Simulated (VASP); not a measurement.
Wanted: the native input for a VASP 6.6.1 run.

```yaml
Task: single point
Functional: PBE
Potentials_or_basis: VASP PAW PBE potentials, release 64 (Nb_sv, W_sv, S)
Cutoff: 500 eV
k_mesh: 3 × 3 × 2
Occupations: gaussian, width 0.15 eV
Spin: no spin polarisation
Dipole_correction: no
Further_INCAR_settings: ALGO = Normal; EDIFF = 1e-06; NBANDS = 38
```

The structure of NbWS5 lies in POSCAR:

```
NbWS5
1.0
    4.2767917357      0.0000000000      0.0000000000
    0.0000000000      4.2767917357      0.0000000000
    0.0000000000      0.0000000000      6.1238543803
Nb W S
1 1 5
Direct
    0.5000000000      0.5000000000      0.5000000000
    0.0000000000      0.0000000000      0.0000000000
    0.0000000000      0.0000000000      0.5000000000
    0.0000000000      0.5000000000      0.2203670449
    0.0000000000      0.5000000000      0.7796329551
    0.5000000000      0.0000000000      0.7796329551
    0.5000000000      0.0000000000      0.2203670449
```

The cell was generated, and may not be a known phase.

One way to write it, as run:

INCAR

```
PREC = Accurate
ENCUT = 500
EDIFF = 1E-6
ISMEAR = 0
SIGMA = 0.15
LREAL = False
LASPH = True
NELM = 120
ALGO = Normal
ISIF = 2
LWAVE = False
LCHARG = False
GGA = PE
NBANDS = 38
GGA_COMPAT = False
```

KPOINTS

```
Automatic mesh
0
Gamma
  3 3 2
```

Potentials or basis: VASP PAW PBE potentials, release 64 (Nb_sv, W_sv, S).

Run with:

```bash
$ cat potpaw_PBE.64/Nb_sv/POTCAR potpaw_PBE.64/W_sv/POTCAR potpaw_PBE.64/S/POTCAR > POTCAR
$ mpirun -np 1 vasp_std > vasp.out
```

It gave:

```json
{"Pressure": "-0.6 GPa", "Largest force": "0.031 eV/Å", "Band gap on the k mesh": "zero (an odd number of electrons rules out a gap without spin polarisation)"}
```

Caveat: the k points lie up to 0.51 Å⁻¹ apart, too coarse for converged energies and pressures of a metal; spin-orbit coupling is left out, which moves the levels of the heavy elements; an odd number of electrons without spin polarisation forces a metal; a magnetic or distorted state may lie lower.

Run time: 61 s on 1 thread of Intel Xeon 8481C, on a shared host, peak memory 0.22 GiB.
